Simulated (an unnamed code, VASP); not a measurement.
# One calculation of AlGa2Sb3, two programs

```xyz
6
Lattice="3.6748 0.0000 0.0000 0.0000 3.6748 0.0000 0.0000 0.0000 7.2410" Properties=species:S:1:pos:R:3 pbc="T T T"
Al    0.0000    0.0000    0.3362
Ga    1.8374    0.0000    0.3995
Ga    0.0000    1.8374    0.3995
Sb    1.8374    1.8374    6.9145
Sb    1.8374    1.8374    5.3769
Sb    0.0000    0.0000    4.3923
```

Alike in both runs: task relaxation of cell and atoms; functional PBE; k mesh 6 × 6 × 4; occupations gaussian, width 0.1 eV; no spin polarisation.

|  | VASP | unnamed code |
| --- | --- | --- |
| version | VASP 6.6.1 | unnamed code |
| potentials or method | VASP PAW PBE potentials, release 64 (Al, Ga_d, Sb), cutoff 600 eV | scalar-relativistic, plane waves, PAW |
| valence electrons in the cell | 44 | 74 |

|  | VASP | unnamed code | unnamed code less VASP |
| --- | --- | --- | --- |
| gap on the k mesh at the Fermi level, each at its own relaxed structure (eV) | none | none | - |
| relaxed volume (Å³/atom) | 24.49 | 24.34 | -0.141 |
| relaxed length of the cell vector where the two differ most in proportion (Å) | 8.003 | 8.184 | +0.1809 |

A gap of «none» marks a metal or a gap that the smearing closes. VASP's potentials hold 44 valence electrons a cell and the unnamed code's 74, so a difference there can come from the potentials and not from the codes.

Neither program's run includes spin-orbit coupling. Noted on VASP's run: the volume moved by over 15 %.

How long it took:

- unnamed code: 6.8 min of wall time on 1 thread of an Intel Xeon at 2.7 GHz, started by `dft run input.yaml --threads 1 --pin off --max-ram 2560MiB --backend cpu --events-out ev --progress --plain --runs-dir out`.

Each run was timed once on a shared host, so it is rough. The unnamed code's time covers its whole relaxation, of 24 steps. The unnamed code was a development build.
